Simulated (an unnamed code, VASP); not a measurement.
## Two plane-wave programs on CdF2

The input POSCAR:

```
CdF2
1.0
    0.0000000000      2.6940000000      2.6940000000
    2.2899000000      0.0000000000      2.6940000000
    2.2899000000      2.6940000000      0.0000000000
Cd F
1 2
Direct
    0.0000000000      0.0000000000      0.0000000000
    0.2500000000      0.2500000000      0.2500000000
    0.7500000000      0.7500000000      0.7500000000
```

INCAR.step1

```
ALGO     = Normal         # electronic algorithm
EDIFF    = 1E-5           # SCF threshold, eV
ENCUT    = 770            # plane-wave cutoff, eV
GGA      = PE             # functional
GGA_COMPAT= False        
ISMEAR   = 0              # smearing method
LASPH    = True           # aspherical terms in the spheres
LCHARG   = False          # write CHGCAR
LREAL    = False          # projectors in reciprocal space
LWAVE    = True           # write WAVECAR
NBANDS   = 24             # bands
NELM     = 120            # most SCF steps
PREC     = Accurate       # precision mode
SIGMA    = 0.05           # smearing width, eV
```

INCAR.step2

```
ALGO     = Normal         # electronic algorithm
EDIFF    = 1E-6           # SCF threshold, eV
ENCUT    = 770            # plane-wave cutoff, eV
GGA_COMPAT= False        
ISIF     = 2              # what is computed and relaxed
ISMEAR   = 0              # smearing method
ISTART   = 1            
LASPH    = True           # aspherical terms in the spheres
LCHARG   = False          # write CHGCAR
LMIXTAU  = True         
LREAL    = False          # projectors in reciprocal space
LWAVE    = False          # write WAVECAR
METAGGA  = R2SCAN         # meta-GGA
NBANDS   = 24             # bands
NELM     = 120            # most SCF steps
PREC     = Accurate       # precision mode
SIGMA    = 0.05           # smearing width, eV
```

Contents of KPOINTS:

```
k-points
0
Gamma
  8 8 8
```

Input for the unnamed code:

```yaml
crystal:
  lattice:
    - [0.0, 2.694, 2.694]
    - [2.2899, 0.0, 2.694]
    - [2.2899, 2.694, 0.0]
  atoms:
    - { symbol: Cd, position: [0.0, 0.0, 0.0] }
    - { symbol: F, position: [0.25, 0.25, 0.25] }
    - { symbol: F, position: [0.75, 0.75, 0.75] }
basis:
  ecutwfc: 500
kpoints:
  mp_grid: { grid: [8, 8, 8] }
hamiltonian:
  xc: r2scan
scf:
  occupations: { method: gaussian, width: 0.05 }
output:
  forces: true
  stress: true
  eigenvalues: true
  write_density: true
  write_potential: true
  elf: true
  volumetric_format: npy
```

Change from the starting cell: strain -0.1500 x Voigt [1, 0, 0, 0, 0, 0].

Alike in both runs: task single point; functional r2SCAN; k mesh 8 × 8 × 8; occupations gaussian, width 0.05 eV; no spin polarisation.

|  | VASP | unnamed code |
| --- | --- | --- |
| version | VASP 6.6.1 | unnamed code |
| potentials or method | VASP PAW PBE potentials, release 64 (Cd_sv_GW, F) | scalar-relativistic, plane waves, PAW |
| plane-wave cutoff (eV) | 770 | 500 |
| valence electrons in the cell | 34 | 34 |

|  | VASP | unnamed code | unnamed code less VASP |
| --- | --- | --- | --- |
| gap on the k mesh at the Fermi level (eV) | 3.61 | 3.62 | +0.011 |
| least direct gap on the mesh (eV) | 4.23 | 4.23 | -0.001 |
| pressure (GPa) | 26.3 | 26.8 | +0.51 |
| traceless stress, the component that is largest in VASP (GPa) | 16.90 | 16.90 | -0.007 |

VASP's potentials were made for PBE, not for r2SCAN.

Time and hardware:

- unnamed code: 8.4 s of wall time on 1 thread of an Arm Neoverse V1, started by `dft run input.yaml --threads 1 --pin off --max-ram 2560MiB --backend cpu --events-out ev --progress --plain --runs-dir out`.

Each time is that of a single run on a host shared with other jobs, which can slow it. A run may also have computed things that aren't shown. The unnamed code was a development build. These times show the scale of the cost.
